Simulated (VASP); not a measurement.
# CaSi2S2 (P4_2/nmc) in VASP: further runs

CaSi2S2 is run at these levels: PBE; tasks: single point, relaxation of cell and atoms.

Everything below comes from runs of VASP 6.6.1. Logs are shortened: lines on timing, memory, paths and dates and some standing lists are left out, and cuts for length are marked.

### Step 1. The cell of the first run

Symmetry: P4_2/nmc, No. 137, tetragonal system. The conventional cell has a = 3.964 Å, b = 3.964 Å, c = 14.866 Å, α = 90.00°, β = 90.00°, γ = 90.00°. Within 4.0 Å of Ca (site symmetry -4m2) lie 4 S at 2.98 Å and 8 Si at 3.03 Å and 4 Ca at 3.96 Å. Si (site symmetry 2mm) has 2 S at 2.25 Å and 1 Si at 2.31 Å and 4 Ca at 3.03 Å within 3.1 Å. Within 3.0 Å of S (site symmetry 2mm) lie 2 Si at 2.25 Å and 2 Ca at 2.98 Å.

### Step 2. Single point, PBE

File INCAR:

```
SYSTEM = CaSi2S2
PREC = Accurate ; ENCUT = 520
EDIFF = 1E-6 ; ISMEAR = 0
SIGMA = 0.1 ; LREAL = .False.
LASPH = .True. ; NELM = 100
ALGO = Normal ; ISIF = 2
LWAVE = .False. ; LCHARG = .True.
GGA = PE ; LELF = .True.
LVHAR = .True. ; NBANDS = 41
```

File KPOINTS:

```
regular mesh
0
Gamma
  4 4 2
  0 0 0
```

File POSCAR:

```
CaSi2S2
1.0
    3.9636657959      0.0000000000      0.0000000000
    0.0000000000      3.9636657959      0.0000000000
    0.0000000000      0.0000000000     14.8659627535
Ca Si S
2 4 4
Direct
    0.0000000000      0.0000000000      0.0000000000
    0.5000000000      0.5000000000      0.5000000000
    0.0000000000      0.0000000000      0.5776591044
    0.5000000000      0.5000000000      0.0776591044
    0.0000000000      0.0000000000      0.4223408956
    0.5000000000      0.5000000000      0.9223408956
    0.5000000000      0.0000000000      0.1499856614
    0.0000000000      0.5000000000      0.8500143386
    0.0000000000      0.5000000000      0.3500143386
    0.5000000000      0.0000000000      0.6499856614
```

Potentials or basis: VASP PAW PBE potentials, release 64 (Ca_sv, Si, S).

On the command line:

```console
$ cat potpaw_PBE.64/Ca_sv/POTCAR potpaw_PBE.64/Si/POTCAR potpaw_PBE.64/S/POTCAR > POTCAR
$ mpirun -np 1 vasp_std > vasp.out
```

OUTCAR:

```text
SYSTEM = CaSi2S2
   PREC = Accurate
   ENCUT = 520
   EDIFF = 1E-6
   ISMEAR = 0
   LREAL = .False.
   LASPH = .True.
   NELM = 100
   ISIF = 2
   GGA = PE

 ion  position               nearest neighbor table
   1  0.000  0.000  0.000-   7 2.98   8 2.98   8 2.98   7 2.98   4 3.03   6 3.03   4 3.03   4 3.03
                             6 3.03   6 3.03   4 3.03   6 3.03
   2  0.500  0.500  0.500-   9 2.98  10 2.98  10 2.98   9 2.98   3 3.03   5 3.03   3 3.03   3 3.03
                             5 3.03   5 3.03   3 3.03   5 3.03
   3  0.000  0.000  0.578-  10 2.25  10 2.25   5 2.31   2 3.03   2 3.03   2 3.03   2 3.03
   4  0.500  0.500  0.078-   7 2.25   7 2.25   6 2.31   1 3.03   1 3.03   1 3.03   1 3.03
   5  0.000  0.000  0.422-   9 2.25   9 2.25   3 2.31   2 3.03   2 3.03   2 3.03   2 3.03
   6  0.500  0.500  0.922-   8 2.25   8 2.25   4 2.31   1 3.03   1 3.03   1 3.03   1 3.03
   7  0.500  0.000  0.150-   4 2.25   4 2.25   1 2.98   1 2.98
   8  0.000  0.500  0.850-   6 2.25   6 2.25   1 2.98   1 2.98
   9  0.000  0.500  0.350-   5 2.25   5 2.25   2 2.98   2 2.98
  10  0.500  0.000  0.650-   3 2.25   3 2.25   2 2.98   2 2.98

  LATTYP: Found a simple tetragonal cell.
 ALAT       =     3.9636657959
 C/A-ratio  =     3.7505590832

  Lattice vectors:

 A1 = (   3.9636657959,   0.0000000000,   0.0000000000)
 A2 = (   0.0000000000,   3.9636657959,   0.0000000000)
 A3 = (   0.0000000000,   0.0000000000,  14.8659627535)

Analysis of symmetry for initial positions (statically):
=====================================================================
 Subroutine PRICEL returns:
 Original cell was already a primitive cell.

 Routine SETGRP: Setting up the symmetry group for a
 simple tetragonal supercell.

 Subroutine GETGRP returns: Found 16 space group operations
 (whereof  8 operations were pure point group operations)
 out of a pool of 16 trial point group operations.

The static configuration has the point symmetry D_2d.
 The point group associated with its full space group is D_4h.

Analysis of symmetry for dynamics (positions and initial velocities):
=====================================================================
 Subroutine PRICEL returns:
 Original cell was already a primitive cell.

 Routine SETGRP: Setting up the symmetry group for a
 simple tetragonal supercell.

 Subroutine GETGRP returns: Found 16 space group operations
 (whereof  8 operations were pure point group operations)
 out of a pool of 16 trial point group operations.

The dynamic configuration has the point symmetry D_2d.
 The point group associated with its full space group is D_4h.

 Subroutine INISYM returns: Found 16 space group operations
 (whereof  8 operations are pure point group operations),
 and found     1 'primitive' translations

----------------------------------------------------------------------------------------

                                     Primitive cell

  volume of cell :     233.5539

  direct lattice vectors                    reciprocal lattice vectors
     3.963665796  0.000000000  0.000000000     0.252291705  0.000000000  0.000000000
     0.000000000  3.963665796  0.000000000     0.000000000  0.252291705  0.000000000
     0.000000000  0.000000000 14.865962753     0.000000000  0.000000000  0.067267759

  length of vectors
     3.963665796  3.963665796 14.865962753     0.252291705  0.252291705  0.067267759

  position of ions in fractional coordinates (direct lattice)
     0.000000000  0.000000000  0.000000000
     0.500000000  0.500000000  0.500000000
     0.000000000  0.000000000  0.577659104
     0.500000000  0.500000000  0.077659104
     0.000000000  0.000000000  0.422340896
     0.500000000  0.500000000  0.922340896
     0.500000000  0.000000000  0.149985661
     0.000000000  0.500000000  0.850014339
     0.000000000  0.500000000  0.350014339
     0.500000000  0.000000000  0.649985661

  ion indices of the primitive-cell ions
   primitive index   ion index
                 1           1
                 2           2
                 3           3
                 4           4
                 5           5
                 6           6
                 7           7
                 8           8
                 9           9
                10          10

----------------------------------------------------------------------------------------

 KPOINTS: regular mesh

Automatic generation of k-mesh.
 Grid dimensions read from file:
 generate k-points for:    4    4    2

 Generating k-lattice:

  Cartesian coordinates                     Fractional coordinates (reciprocal lattice)
     0.063072926  0.000000000  0.000000000     0.250000000  0.000000000  0.000000000
     0.000000000  0.063072926  0.000000000     0.000000000  0.250000000  0.000000000
     0.000000000  0.000000000  0.033633880     0.000000000  0.000000000  0.500000000

  Length of vectors
     0.063072926  0.063072926  0.033633880

  Shift w.r.t. Gamma in fractional coordinates (k-lattice)
     0.000000000  0.000000000  0.000000000

 Subroutine IBZKPT returns following result:
 ===========================================

 Found     12 irreducible k-points:

 Following reciprocal coordinates:
            Coordinates               Weight
  0.000000  0.000000  0.000000      1.000000
  0.250000  0.000000  0.000000      4.000000
  0.500000  0.000000  0.000000      2.000000
  0.250000  0.250000  0.000000      4.000000
  0.500000  0.250000  0.000000      4.000000
  0.500000  0.500000  0.000000      1.000000
  0.000000  0.000000  0.500000      1.000000
  0.250000  0.000000  0.500000      4.000000
  0.500000  0.000000  0.500000      2.000000
  0.250000  0.250000  0.500000      4.000000
  0.500000  0.250000  0.500000      4.000000
  0.500000  0.500000  0.500000      1.000000
   k-points           NKPTS =     12   k-points in BZ     NKDIM =     12   number of bands    NBANDS=     41
   number of dos      NEDOS =    301   number of ions     NIONS =     10
   total plane-waves  NPLWV = 100800
   dimension x,y,z NGX =    30 NGY =   30 NGZ =  112
   dimension x,y,z NGXF=    60 NGYF=   60 NGZF=  224
   ions per type =               2   4   4
   NGX,Y,Z   is equivalent  to a cutoff of  12.58, 12.58, 12.52 a.u.
   NGXF,Y,Z  is equivalent  to a cutoff of  25.17, 25.17, 25.05 a.u.
 SYSTEM =  CaSi2S2
   PREC   = accura    normal or accurate (medium, high low for compatibility)
   ISTART =      0    job   : 0-new  1-cont  2-samecut
   ICHARG =      2    charge: 1-file 2-atom 10-const
   ISPIN  =      1    spin polarized calculation?
   LNONCOLLINEAR =      F non collinear calculations
   LSORBIT =      F    spin-orbit coupling
   LASPH  =      T    aspherical Exc in radial PAW
   ENCUT  =  520.0 eV  38.22 Ry    6.18 a.u.   7.37  7.37 27.64*2*pi/ulx,y,z
   NELM   =    100;   NELMIN=  2; NELMDL= -5     # of ELM steps
   EDIFF  = 0.1E-05   stopping-criterion for ELM
   LREAL  =      F    real-space projection
   EDIFFG = 0.1E-04   stopping-criterion for IOM
   NSW    =      0    number of steps for IOM
   IBRION =     -1    ionic relax: 0-MD 1-quasi-New 2-CG
   NFREE  =      0    steps in history (QN), initial steepest desc. (CG)
   ISIF   =      2    stress and relaxation
   ISYM   =      2    0-nonsym 1-usesym 2-fastsym
   POTIM  = 0.5000    time-step for ionic-motion
   TEBEG  =    0.0;   TEEND  =   0.0 temperature during run
   PSTRESS=    0.0 pullay stress
   NELECT =      60.0000    total number of electrons
   NUPDOWN=      -1.0000    fix difference up-down
   EMIN   =  10.00;   EMAX   =-10.00  energy-range for DOS
   EFERMI =   0.00;   METHOD = LEGACY
   ISMEAR =     0;   SIGMA  =   0.10  broadening in eV -4-tet -1-fermi 0-gaus
   EFERMI_NEDOS =   21; number of points for ismear=-14 and -15
   IALGO  =     38    algorithm
   IMIX   =      4    mixing-type and parameters
     AMIX     =   0.40;   BMIX     =  1.00
     AMIX_MAG =   1.60;   BMIX_MAG =  1.00
  volume/ion in A,a.u.               =      23.36       157.61
  Fermi-wavevector in a.u.,A,eV,Ry     =   1.040710  1.966656 14.736149  1.083076
  Thomas-Fermi vector in A             =   2.175298
   LORBIT       =      0    0 simple, 1 ext, 2 COOP (PROOUT), +10 PAW based schemes
   GGA     = PE    functional components
   LHFCALC =     F    Hartree Fock is set to
   AEXX    =    0.0000 exact exchange contribution
   IVDW    =     0    specifies the selected vdW correction
   LEPSILON=     F    determine dielectric tensor
   LRPA    =     F    only Hartree local field effects (RPA)
 non-spin polarized calculation
 Gauss-broadening in eV      SIGMA  =   0.10
  energy-cutoff  :      520.00
  volume of cell :      233.55
 maximum number of plane-waves:      6352
 NGX is ok and might be reduce to    30

 number of electron      59.9999993 magnetization

 Free energy of the ion-electron system (eV)
  ---------------------------------------------------
  ext. energy  EPLUGINS =         0.00000000
  ---------------------------------------------------
  free energy    TOTEN  =       -45.75959401 eV

  energy without entropy =      -45.74860171  energy(sigma->0) =      -45.75409786

 E-fermi :   4.2004     XC(G=0):  -8.8464

 val. band max:        4.1173572531   @ k =   0.2500   0.0000   0.5000
 cond. band min:       4.2838504403   @ k =   0.2500   0.0000   0.5000
 fundamental gap:      0.1664931872
 Fermi energy:         4.2003504483

 k-point     1 :       0.0000    0.0000    0.0000
  band No.  band energies     occupation
      1     -36.1198      2.00000
      2     -36.1198      2.00000
      3     -17.2404      2.00000
      4     -17.2401      2.00000
      5     -17.1844      2.00000
      6     -17.1844      2.00000
[... 517 lines left out ...]
     40       9.2589      0.00000
     41       9.2901      0.00000

------------------------ aborting loop because EDIFF is reached ----------------------------------------

  FORCE on cell =-STRESS in cart. coord.  units (eV):
  Direction    XX          YY          ZZ          XY          YZ          ZX
  --------------------------------------------------------------------------------------
  -------------------------------------------------------------------------------------
  Total        0.2818208      0.2818208      0.1433482      0.0000000     -0.0000000      0.0000000
  in kB        1.9332881      1.9332881      0.9833676      0.0000000     -0.0000000      0.0000000
  external PRESSURE =       1.6166479 kB  Pullay stress =       0.0000000 kB

 VOLUME and BASIS-vectors are now :
 -----------------------------------------------------------------------------
  energy-cutoff  :      520.00
  volume of cell :      233.55
      direct lattice vectors                 reciprocal lattice vectors
     3.963665796  0.000000000  0.000000000     0.252291705  0.000000000  0.000000000
     0.000000000  3.963665796  0.000000000     0.000000000  0.252291705  0.000000000
     0.000000000  0.000000000 14.865962753     0.000000000  0.000000000  0.067267759

 POSITION                                       TOTAL-FORCE (eV/Angst)
 -----------------------------------------------------------------------------------
      0.00000      0.00000      0.00000         0.000000      0.000000     -0.000000
      1.98183      1.98183      7.43298        -0.000000     -0.000000     -0.000000
      0.00000      0.00000      8.58746        -0.000000     -0.000000      0.021253
      1.98183      1.98183      1.15448        -0.000000      0.000000      0.021253
      0.00000      0.00000      6.27850        -0.000000     -0.000000     -0.021253
      1.98183      1.98183     13.71149         0.000000      0.000000     -0.021253
      1.98183      0.00000      2.22968        -0.000000     -0.000000     -0.030913
      0.00000      1.98183     12.63628        -0.000000      0.000000      0.030913
      0.00000      1.98183      5.20330         0.000000      0.000000      0.030913
      1.98183      0.00000      9.66266        -0.000000      0.000000     -0.030913
 -----------------------------------------------------------------------------------
    total drift:                                0.000000     -0.000000      0.000000

  FREE ENERGIE OF THE ION-ELECTRON SYSTEM (eV)
  ---------------------------------------------------
  free  energy   TOTEN  =       -45.7595940132 eV

  energy  without entropy=      -45.7486017099  energy(sigma->0) =      -45.75409786
```

It took 2.2 min on 1 thread of Intel Xeon Platinum 8259CL at 2.50GHz (Skylake/Cascade Lake), shared host; peak memory 0.35 GiB.

Results:

```yaml
Free_energy: -45.7596 eV
Pressure: 0.2 GPa
Largest_force: 0.031 eV/Å
Band_gap_on_the_k_mesh: zero (bands 30 and 31 overlap by 0.67 eV)
```

Forces on the atoms (eV/Å):
```
Ca   0.000  0.000  0.000
Ca   0.000  0.000  0.000
Si   0.000  0.000  0.021
Si   0.000  0.000  0.021
Si   0.000  0.000 -0.021
Si   0.000  0.000 -0.021
S    0.000  0.000 -0.031
S    0.000  0.000  0.031
S    0.000  0.000  0.031
S    0.000  0.000 -0.031
```

Caveat: the k points lie up to 0.40 Å⁻¹ apart, too coarse for converged energies and pressures of a metal.

### Step 3. Single point, PBE

This run uses another cell than the first one, of 19.42 Å³/atom.

File INCAR:

```
SYSTEM = CaSi2S2
PREC = Accurate
ENCUT = 520
EDIFF = 1E-6
ISMEAR = 0
SIGMA = 0.1
LREAL = .FALSE.
LASPH = .TRUE.
NELM = 80
ALGO = Normal
ISIF = 2
LWAVE = .FALSE.
LCHARG = .FALSE.
GGA = PE
NBANDS = 41
```

File KPOINTS:

```
regular mesh
0
G
  4 4 2
  0 0 0
```

File POSCAR:

```
CaSi2S2
1.0
    3.8928648500      0.0000000000      0.0000000000
    0.0000000000      3.8928648500      0.0000000000
    0.0000000000      0.0000000000     12.8160339900
Ca Si S
2 4 4
Direct
    0.0000000000      0.0000000000      0.0000000000
    0.5000000000      0.5000000000      0.5000000000
    0.0000000000      0.0000000000      0.6356629800
    0.5000000000      0.5000000000      0.1356629800
    0.0000000000      0.0000000000      0.3643370200
    0.5000000000      0.5000000000      0.8643370200
    0.5000000000      0.0000000000      0.2215434700
    0.0000000000      0.5000000000      0.7784565300
    0.0000000000      0.5000000000      0.2784565300
    0.5000000000      0.0000000000      0.7215434700
```

Potentials or basis: VASP PAW PBE potentials, release 64 (Ca_sv, Si, S).

On the command line:

```console
$ cat potpaw_PBE.64/Ca_sv/POTCAR potpaw_PBE.64/Si/POTCAR potpaw_PBE.64/S/POTCAR > POTCAR
$ mpirun -np 1 vasp_std > vasp.out
```

Wall time 96 s (1 thread of Intel Xeon Platinum 8259CL at 2.50GHz (Skylake/Cascade Lake), shared host); peak memory 0.32 GiB.

Results (log left out):

- Free energy: -40.7681 eV
- Pressure: 6.9 GPa
- Largest force: 1.332 eV/Å
- Band gap on the k mesh: zero (bands 30 and 31 overlap by 0.26 eV)

Forces in eV/Å, atoms in the order of the input:
```
Ca   0.000  0.000  0.000
Ca   0.000  0.000  0.000
Si   0.000  0.000 -0.801
Si   0.000  0.000 -0.801
Si   0.000  0.000  0.801
Si   0.000  0.000  0.801
S    0.000  0.000 -1.332
S    0.000  0.000  1.332
S    0.000  0.000  1.332
S    0.000  0.000 -1.332
```

Stress tensor (GPa, compression positive):
```
7.50 0.00 0.00
0.00 7.50 0.00
0.00 0.00 5.74
```

Levels at points of the mesh, in eV from the Fermi level:
| k point | band 27 | band 28 | band 29 | band 30 | band 31 | band 32 | band 33 | band 34 |
| --- | --- | --- | --- | --- | --- | --- | --- | --- |
| (0.00, 0.00, 0.00) | -1.20 | -0.93 | -0.93 | -0.11 | 0.63 | 0.63 | 0.87 | 1.21 |
| (0.50, 0.00, 0.00) | -1.87 | -1.87 | -0.62 | -0.62 | 0.82 | 0.82 | 0.91 | 0.91 |
| (0.50, 0.50, 0.00) | -0.92 | -0.92 | -0.64 | -0.64 | 0.02 | 0.02 | 2.17 | 2.17 |
| (0.00, 0.00, 0.50) | -1.27 | -1.27 | -0.93 | -0.93 | 0.63 | 0.63 | 1.46 | 1.46 |
| (0.50, 0.00, 0.50) | -2.03 | -2.03 | -0.35 | -0.35 | 0.79 | 0.79 | 0.99 | 0.99 |
| (0.50, 0.50, 0.50) | -0.79 | -0.79 | -0.79 | -0.79 | -0.12 | -0.12 | 2.36 | 2.36 |

Caveat: the k points lie up to 0.40 Å⁻¹ apart; forces of over 1 eV/Å act on the atoms, so gaps and moduli don't describe the material at rest.

[end of part 1 of 2]

The gap in the log of VASP goes by the Fermi energy; the results here count the filled bands.